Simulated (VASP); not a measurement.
# TiSe2 (P-3m1) in VASP: settings compared

TiSe2 is run at these levels: BLYP, SVWN5; tasks: single point.

Everything below comes from runs of VASP 6.6.1. Logs are shortened: lines on timing, memory, paths and dates and some standing lists are left out, and cuts for length are marked.

**1. The cell of the first run**

It takes space group P-3m1 (No. 164, trigonal). Conventional cell: a = 3.583 Å, b = 3.583 Å, c = 6.083 Å, α = 90.00°, β = 90.00°, γ = 120.00°. Within 3.4 Å of Se (site symmetry 3m) lie 3 Ti at 2.59 Å. Within 3.4 Å of Ti (site symmetry -3m) lie 6 Se at 2.59 Å.

**2. Single point, BLYP**

Input file INCAR:

```
SYSTEM = TiSe2
AGGAC    = 1.0          
AGGAX    = 1.0          
ALDAC    = 0.0          
ALDAX    = 1.0          
ALGO     = Normal         ! electronic algorithm
EDIFF    = 1E-6           ! SCF threshold, eV
ENCUT    = 500            ! plane-wave cutoff, eV
GGA      = B5             ! functional
GGA_COMPAT= .FALSE.      
ISIF     = 2              ! what is computed and relaxed
ISMEAR   = -1             ! smearing method
LASPH    = .TRUE.         ! aspherical terms in the spheres
LCHARG   = .FALSE.        ! write CHGCAR
LREAL    = .FALSE.        ! projectors in reciprocal space
LWAVE    = .FALSE.        ! write WAVECAR
NBANDS   = 19             ! bands
NELM     = 120            ! most SCF steps
PREC     = Accurate       ! precision mode
SIGMA    = 0.05           ! smearing width, eV
```

Input file KPOINTS:

```
k-points
0
G
  9 9 5
  0 0 0
```

Input file POSCAR:

```
TiSe2
1.0
    3.5825316519      0.0000000000      0.0000000000
   -1.7912658260      3.1025634204      0.0000000000
    0.0000000000      0.0000000000      6.0830090605
Se Ti
2 1
Direct
    0.6666666667      0.3333333333      0.7448000000
    0.3333333333      0.6666666667      0.2552000000
    0.0000000000      0.0000000000      0.0000000000
```

Potentials or basis: VASP PAW PBE potentials, release 64 (Se, Ti_sv).

Command:

```bash
$ cat potpaw_PBE.64/Se/POTCAR potpaw_PBE.64/Ti_sv/POTCAR > POTCAR
$ mpirun -np 1 vasp_std > vasp.out
```

OUTCAR:

```text
SYSTEM = TiSe2
   EDIFF = 1E-6
   ENCUT = 500
   GGA = B5
   ISIF = 2
   ISMEAR = -1
   LASPH = .TRUE.
   LREAL = .FALSE.
   NELM = 120
   PREC = Accurate

 ion  position               nearest neighbor table
   1  0.667  0.333  0.745-   3 2.59   3 2.59   3 2.59
   2  0.333  0.667  0.255-   3 2.59   3 2.59   3 2.59
   3  0.000  0.000  0.000-   1 2.59   2 2.59   1 2.59   2 2.59   1 2.59   2 2.59

  LATTYP: Found a hexagonal cell.
 ALAT       =     3.5825316519
 C/A-ratio  =     1.6979638009

  Lattice vectors:

 A1 = (   3.5825316519,   0.0000000000,   0.0000000000)
 A2 = (  -1.7912658260,   3.1025634204,   0.0000000000)
 A3 = (   0.0000000000,   0.0000000000,   6.0830090605)

Analysis of symmetry for initial positions (statically):
=====================================================================
 Subroutine PRICEL returns:
 Original cell was already a primitive cell.

 Routine SETGRP: Setting up the symmetry group for a
 hexagonal supercell.

 Subroutine GETGRP returns: Found 12 space group operations
 (whereof 12 operations were pure point group operations)
 out of a pool of 24 trial point group operations.

The static configuration has the point symmetry D_3d.

Analysis of symmetry for dynamics (positions and initial velocities):
=====================================================================
 Subroutine PRICEL returns:
 Original cell was already a primitive cell.

 Routine SETGRP: Setting up the symmetry group for a
 hexagonal supercell.

 Subroutine GETGRP returns: Found 12 space group operations
 (whereof 12 operations were pure point group operations)
 out of a pool of 24 trial point group operations.

The dynamic configuration has the point symmetry D_3d.

 Subroutine INISYM returns: Found 12 space group operations
 (whereof 12 operations are pure point group operations),
 and found     1 'primitive' translations

----------------------------------------------------------------------------------------

                                     Primitive cell

  volume of cell :      67.6128

  direct lattice vectors                    reciprocal lattice vectors
     3.582531652  0.000000000  0.000000000     0.279132216  0.161157060  0.000000000
[... 82 lines left out ...]
   ISPIN  =      1    spin polarized calculation?
   LNONCOLLINEAR =      F non collinear calculations
   LSORBIT =      F    spin-orbit coupling
   LASPH  =      T    aspherical Exc in radial PAW
   ENCUT  =  500.0 eV  36.75 Ry    6.06 a.u.   6.53  6.53 11.09*2*pi/ulx,y,z
   NELM   =    120;   NELMIN=  2; NELMDL= -5     # of ELM steps
   EDIFF  = 0.1E-05   stopping-criterion for ELM
   LREAL  =      F    real-space projection
   EDIFFG = 0.1E-04   stopping-criterion for IOM
   NSW    =      0    number of steps for IOM
   IBRION =     -1    ionic relax: 0-MD 1-quasi-New 2-CG
   NFREE  =      0    steps in history (QN), initial steepest desc. (CG)
   ISIF   =      2    stress and relaxation
   ISYM   =      2    0-nonsym 1-usesym 2-fastsym
   POTIM  = 0.5000    time-step for ionic-motion
   TEBEG  =    0.0;   TEEND  =   0.0 temperature during run
   PSTRESS=    0.0 pullay stress
   NELECT =      24.0000    total number of electrons
   NUPDOWN=      -1.0000    fix difference up-down
   EMIN   =  10.00;   EMAX   =-10.00  energy-range for DOS
   EFERMI =   0.00;   METHOD = LEGACY
   ISMEAR =    -1;   SIGMA  =   0.05  broadening in eV -4-tet -1-fermi 0-gaus
   EFERMI_NEDOS =   21; number of points for ismear=-14 and -15
   IALGO  =     38    algorithm
   IMIX   =      4    mixing-type and parameters
     AMIX     =   0.40;   BMIX     =  1.00
     AMIX_MAG =   1.60;   BMIX_MAG =  1.00
  volume/ion in A,a.u.               =      22.54       152.09
  Fermi-wavevector in a.u.,A,eV,Ry     =   1.159139  2.190455 18.280832  1.343603
  Thomas-Fermi vector in A             =   2.295734
   LORBIT       =      0    0 simple, 1 ext, 2 COOP (PROOUT), +10 PAW based schemes
   GGA     = B5    functional components
   LHFCALC =     F    Hartree Fock is set to
   AEXX    =    0.0000 exact exchange contribution
   IVDW    =     0    specifies the selected vdW correction
   LEPSILON=     F    determine dielectric tensor
   LRPA    =     F    only Hartree local field effects (RPA)
 non-spin polarized calculation
  energy-cutoff  :      500.00
  volume of cell :       67.61
 maximum number of plane-waves:      1744
 NGX is ok and might be reduce to    28
   NGX = 13   NGY = 13   NGZ = 23

 number of electron      23.9999997 magnetization

 Free energy of the ion-electron system (eV)
  ---------------------------------------------------
  ext. energy  EPLUGINS =         0.00000000
  ---------------------------------------------------
  free energy    TOTEN  =       -16.18768873 eV

  energy without entropy =      -16.18056182  energy(sigma->0) =      -16.18412528

 E-fermi :   4.8165     XC(G=0):  -9.2401

 val. band max:        4.8094769750   @ k =   0.4444   0.0000   0.4000
 cond. band min:       4.8465708753   @ k =   0.1111   0.0000   0.0000
 fundamental gap:      0.0370939003
 Fermi energy:         4.8164882276

 k-point     1 :       0.0000    0.0000    0.0000
  band No.  band energies     occupation
      1     -52.7184      2.00000
      2     -29.0879      2.00000
      3     -29.0879      2.00000
      4     -29.0818      2.00000
      5      -8.9201      2.00000
      6      -7.6462      2.00000
[... 505 lines left out ...]
      6      -7.4922      2.00000
[... 11 lines left out ...]
     18      11.9200      0.00000
     19      12.4609      0.00000

 [... further k-points ...]

------------------------ aborting loop because EDIFF is reached ----------------------------------------

  FORCE on cell =-STRESS in cart. coord.  units (eV):
  Direction    XX          YY          ZZ          XY          YZ          ZX
  --------------------------------------------------------------------------------------
  -------------------------------------------------------------------------------------
  Total        1.1899419      1.1899419      1.0619217     -0.0000000      0.0000000      0.0000000
  in kB       28.1972770     28.1972770     25.1636665     -0.0000000      0.0000000      0.0000000
  external PRESSURE =      27.1860735 kB  Pullay stress =       0.0000000 kB

 VOLUME and BASIS-vectors are now :
 -----------------------------------------------------------------------------
  energy-cutoff  :      500.00
  volume of cell :       67.61
      direct lattice vectors                 reciprocal lattice vectors
     3.582531652  0.000000000  0.000000000     0.279132216  0.161157060  0.000000000
    -1.791265826  3.102563420  0.000000000     0.000000000  0.322314120  0.000000000
     0.000000000  0.000000000  6.083009061     0.000000000  0.000000000  0.164392325

 POSITION                                       TOTAL-FORCE (eV/Angst)
 -----------------------------------------------------------------------------------
      1.79127      1.03419      4.53063        -0.000000     -0.000000      0.159562
     -0.00000      2.06838      1.55238         0.000000      0.000000     -0.159562
      0.00000      0.00000      0.00000         0.000000      0.000000      0.000000
 -----------------------------------------------------------------------------------
    total drift:                                0.000000     -0.000000     -0.000000

  FREE ENERGIE OF THE ION-ELECTRON SYSTEM (eV)
  ---------------------------------------------------
  free  energy   TOTEN  =       -16.1876887313 eV

  energy  without entropy=      -16.1805618225  energy(sigma->0) =      -16.18412528
```

It took 52 s on 1 thread of AMD EPYC 9R45 (Zen 5), shared host; peak memory 0.19 GiB.

What came out:

```
Free energy            : -16.1877 eV
Pressure               : 2.7 GPa
Largest force          : 0.160 eV/Å
Band gap on the k mesh : zero (bands 12 and 13 overlap by 0.45 eV)
```

Forces on the atoms (eV/Å):
```
Se   0.000  0.000  0.160
Se   0.000  0.000 -0.160
Ti   0.000  0.000  0.000
```

Levels at points of the mesh, in eV from the Fermi level:
| k point | band 10 | band 11 | band 12 | band 13 | band 14 | band 15 |
| --- | --- | --- | --- | --- | --- | --- |
| (0.00, 0.00, 0.00) | 0.10 | 0.37 | 0.37 | 0.39 | 0.39 | 0.61 |

Caveat: the PAW data sets were made with another functional, which shifts forces and pressure a little; this functional lacks dispersion, which binds the layers, so the pressure and a relaxed spacing across them are unreliable.

**3. Single point, SVWN5**

Input file INCAR:

```
SYSTEM = TiSe2
PREC = Accurate
ENCUT = 500
EDIFF = 1E-6
ISMEAR = -1
SIGMA = 0.05
LREAL = .False.
LASPH = .True.
NELM = 120
ALGO = Normal
ISIF = 2
LWAVE = .False.
LCHARG = .False.
GGA = VW
NBANDS = 19
GGA_COMPAT = .False.
```

Input file KPOINTS:

```
Automatic mesh
0
Gamma
  9 9 5
  0 0 0
```

POSCAR is that of step 2.

Potentials or basis: VASP PAW PBE potentials, release 64 (Se, Ti_sv).

Command:

```bash
$ cat potpaw_PBE.64/Se/POTCAR potpaw_PBE.64/Ti_sv/POTCAR > POTCAR
$ mpirun -np 1 vasp_std > vasp.out
```

It took 33 s on 1 thread of AMD EPYC 9R45 (Zen 5), shared host; peak memory 0.16 GiB.

The run converged. Its results:

- Free energy: -20.2006 eV
- Pressure: -7.3 GPa
- Largest force: 0.612 eV/Å
- Band gap on the k mesh: zero (bands 12 and 13 overlap by 0.54 eV)

Forces on the atoms (eV/Å):
```
Se   0.000  0.000  0.612
Se   0.000  0.000 -0.612
Ti   0.000  0.000  0.000
```

Stress tensor (GPa, compression positive):
```
-7.67  0.00  0.00
 0.00 -7.67  0.00
 0.00  0.00 -6.64
```

Levels at points of the mesh, in eV from the Fermi level:
| k point | band 8 | band 9 | band 10 | band 11 | band 12 | band 13 | band 14 | band 15 | band 16 | band 17 |
| --- | --- | --- | --- | --- | --- | --- | --- | --- | --- | --- |
| (0.00, 0.00, 0.00) | -2.18 | -2.18 | 0.20 | 0.43 | 0.43 | 0.47 | 0.47 | 0.60 | 3.19 | 3.19 |

Caveat: the cell stands under tension; the PAW data sets were made with another functional, which shifts forces and pressure a little.

**4. Single point, BLYP**

This run uses another cell than the first one, of 22.97 Å³/atom.

Input file INCAR:

```
SYSTEM = TiSe2
AGGAC    = 1.0          
AGGAX    = 1.0          
ALDAC    = 0.0          
ALDAX    = 1.0          
ALGO     = Normal         ! electronic algorithm
EDIFF    = 1E-6           ! SCF threshold, eV
ENCUT    = 500            ! plane-wave cutoff, eV
GGA      = B5             ! functional
GGA_COMPAT= .FALSE.      
ISIF     = 2              ! what is computed and relaxed
ISMEAR   = -1             ! smearing method
LASPH    = .TRUE.         ! aspherical terms in the spheres
LCHARG   = .TRUE.         ! write CHGCAR
LELF     = .TRUE.         ! ELF
LREAL    = .FALSE.        ! projectors in reciprocal space
LVHAR    = .TRUE.       
LWAVE    = .FALSE.        ! write WAVECAR
NBANDS   = 19             ! bands
NELM     = 120            ! most SCF steps
PREC     = Accurate       ! precision mode
SIGMA    = 0.05           ! smearing width, eV
```

Input file KPOINTS:

```
k-points
0
G
  9 9 5
  0 0 0
```

Input file POSCAR:

```
TiSe2
1.0
    3.6053509401      0.0000000000      0.0000000000
   -1.8026754700      3.1223255037      0.0000000000
    0.0000000000      0.0000000000      6.1217553858
Se Ti
2 1
Direct
    0.6666666667      0.3333333333      0.7448000000
    0.3333333333      0.6666666667      0.2552000000
    0.0000000000      0.0000000000      0.0000000000
```

Command:

```bash
$ cat potpaw_PBE.64/Se/POTCAR potpaw_PBE.64/Ti_sv/POTCAR > POTCAR
$ mpirun -np 1 vasp_std > vasp.out
```

It took 53 s on 1 thread of AMD EPYC 9R45 (Zen 5), shared host; peak memory 0.19 GiB.

It converged, with:

| Quantity | Value |
| --- | --- |
| Free energy | -16.2038 eV |
| Pressure | 1.2 GPa |
| Largest force | 0.329 eV/Å |
| Band gap on the k mesh | zero (bands 12 and 13 overlap by 0.42 eV) |

Forces on the atoms (eV/Å):
```
Se   0.000  0.000  0.329
Se   0.000  0.000 -0.329
Ti   0.000  0.000  0.000
```

Stress tensor (GPa, compression positive):
```
1.34 0.00 0.00
0.00 1.34 0.00
0.00 0.00 1.02
```

Levels at points of the mesh, in eV from the Fermi level:
```csv
k point,band 9,band 10,band 11,band 12,band 13,band 14,band 15,band 16
"(0.00, 0.00, 0.00)",-2.23,0.08,0.34,0.34,0.38,0.38,0.60,2.97
```

Caveat: the PAW data sets were made with another functional, which shifts forces and pressure a little; this functional lacks dispersion, which binds the layers, so the pressure and a relaxed spacing across them are unreliable.

**5. Summary**

| level | cell | gap on the mesh (eV) | pressure (GPa) | largest force (eV/Å) |
| --- | --- | --- | --- | --- |
| BLYP | a = 3.583, b = 3.583, c = 6.083 Å, angles 90.0, 90.0, 120.0°, 3 atoms | none | 2.7 | 0.16 |
| SVWN5 | a = 3.583, b = 3.583, c = 6.083 Å, angles 90.0, 90.0, 120.0°, 3 atoms | none | -7.3 | 0.61 |
| BLYP | a = 3.605, b = 3.605, c = 6.122 Å, angles 90.0, 90.0, 120.0°, 3 atoms | none | 1.2 | 0.33 |

Alike in all rows: task single point; potentials or basis VASP PAW PBE potentials, release 64 (Se, Ti_sv); no spin polarisation; k mesh 9 × 9 × 5; cutoff (eV) 500; smearing fermi-dirac 0.05 eV.

Caveats: the PAW data sets were made with another functional, which shifts forces and pressure a little; this functional lacks dispersion, which binds the layers, so the pressure and a relaxed spacing across them are unreliable (at least some runs); the cell stands under tension (at least some runs).

Total energies depend on the potentials used, so only differences within one code and one set of settings carry meaning.
